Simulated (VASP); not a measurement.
Runs of VASP 6.6.1 on BP (zincblende type). The structure is that of space group F-43m (No. 216), or close to it. The cells are those of the table. 

| cell | gap on the mesh (eV) | pressure (GPa) |
| --- | --- | --- |
| a = 2.764 Å, angles 60.0°, 2 atoms | 0.55 | 168.1 |
| a = 3.208 Å, angles 60.0°, 2 atoms | 1.45 | (b) |
| a = 2.978 Å, angles 60.0°, 2 atoms | 1.05 | 56.2 |
| a = 2.628 Å, angles 60.0°, 2 atoms | (a) | 293.6 |

Alike in all rows: task single point; level r2SCAN; potentials or basis VASP PAW PBE potentials, release 64 (B, P); no spin polarisation; k mesh 16 × 16 × 16; cutoff (eV) 550; smearing fermi-dirac 0.08 eV.

Question: Fill in the values left out.

Answer: (a) 0.26; (b) -0.5.

Caveats: the PAW data sets were made with another functional, which shifts forces and pressure a little; the cell stands under pressure (at least some runs); semilocal functionals underestimate gaps, and a narrow one can read as zero (at least some runs).

A k mesh can miss the band edges.

Time and hardware: 4 timed runs behind this (r2SCAN single point; inputs of 2 atoms) took 40 s to 1.7 min of wall time each, on one MPI rank of Intel Xeon 8481C. Launch command: `mpirun -np 1 vasp_std > vasp.out`. The hosts were shared with other jobs, which can slow a run.
